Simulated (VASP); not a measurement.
Write the native input for VASP 6.6.1 that does the following.

| Property | Result |
| --- | --- |
| Task | single point |
| Functional | r2SCAN |
| Potentials or basis | VASP PAW PBE potentials, release 64 (Cs_sv, K_sv, Te, V_sv) |
| Cutoff | 550 eV |
| k mesh | 6 × 6 × 6 |
| Occupations | fermi-dirac, width 0.0309 eV |
| Spin | no spin polarisation |
| Dipole correction | no |
| Further INCAR settings | ALGO = Normal; EDIFF = 1e-06; NBANDS = 49 |

Cs2KVTe6:

```
CELL_PARAMETERS angstrom
0.00000 5.92808 5.92808
5.92808 0.00000 5.92808
5.92808 5.92808 0.00000
ATOMIC_POSITIONS crystal
Cs 0.25000 0.25000 0.25000
Cs 0.75000 0.75000 0.75000
K 0.50000 0.50000 0.50000
Te 0.77835 0.22165 0.22165
Te 0.22165 0.77835 0.22165
Te 0.22165 0.77835 0.77835
Te 0.77835 0.22165 0.77835
Te 0.22165 0.22165 0.77835
Te 0.77835 0.77835 0.22165
V 0.00000 0.00000 0.00000
```

One way to write it, as run:

POSCAR

```
Cs2KVTe6
1.0
    0.0000000000      5.9280840034      5.9280840034
    5.9280840034      0.0000000000      5.9280840034
    5.9280840034      5.9280840034      0.0000000000
Cs K Te V
2 1 6 1
Direct
    0.2500000000      0.2500000000      0.2500000000
    0.7500000000      0.7500000000      0.7500000000
    0.5000000000      0.5000000000      0.5000000000
    0.7783480773      0.2216519227      0.2216519227
    0.2216519227      0.7783480773      0.2216519227
    0.2216519227      0.7783480773      0.7783480773
    0.7783480773      0.2216519227      0.7783480773
    0.2216519227      0.2216519227      0.7783480773
    0.7783480773      0.7783480773      0.2216519227
    0.0000000000      0.0000000000      0.0000000000
```

INCAR.step1

```
SYSTEM = Cs2KVTe6
  ALGO = Normal
  EDIFF = 1E-5
  ENCUT = 550
  GGA = PE
  GGA_COMPAT = .FALSE.
  ISMEAR = -1
  LASPH = .TRUE.
  LCHARG = .FALSE.
  LREAL = .FALSE.
  LWAVE = .TRUE.
  NBANDS = 49
  NELM = 120
  PREC = Accurate
  SIGMA = 0.0309
```

INCAR.step2

```
SYSTEM = Cs2KVTe6
  ALGO = Normal
  EDIFF = 1E-6
  ENCUT = 550
  GGA_COMPAT = .FALSE.
  ISIF = 2
  ISMEAR = -1
  ISTART = 1
  LASPH = .TRUE.
  LCHARG = .FALSE.
  LMIXTAU = .TRUE.
  LREAL = .FALSE.
  LWAVE = .FALSE.
  METAGGA = R2SCAN
  NBANDS = 49
  NELM = 120
  PREC = Accurate
  SIGMA = 0.0309
```

KPOINTS

```
k-points
0
G
  6 6 6
  0 0 0
```

Potentials or basis: VASP PAW PBE potentials, release 64 (Cs_sv, K_sv, Te, V_sv).

The run is started by

```sh
$ cat potpaw_PBE.64/Cs_sv/POTCAR potpaw_PBE.64/K_sv/POTCAR potpaw_PBE.64/Te/POTCAR potpaw_PBE.64/V_sv/POTCAR > POTCAR
$ cp INCAR.step1 INCAR
$ mpirun -np 1 vasp_std > vasp.out
$ cp INCAR.step2 INCAR
$ mpirun -np 1 vasp_std > vasp.out
```

It gave:

The pressure is 0.0 GPa and the largest force is 0.011 eV/Å. The band gap on the k mesh is zero (bands 38 and 39 overlap by 0.54 eV).

Caveat: the PAW data sets were made with another functional, which shifts forces and pressure a little; spin-orbit coupling is left out, which moves the levels of the heavy elements.

Run time: 44 min on 1 thread of Oxide Virtual Turin-like Processor, on a shared host, peak memory 0.83 GiB.
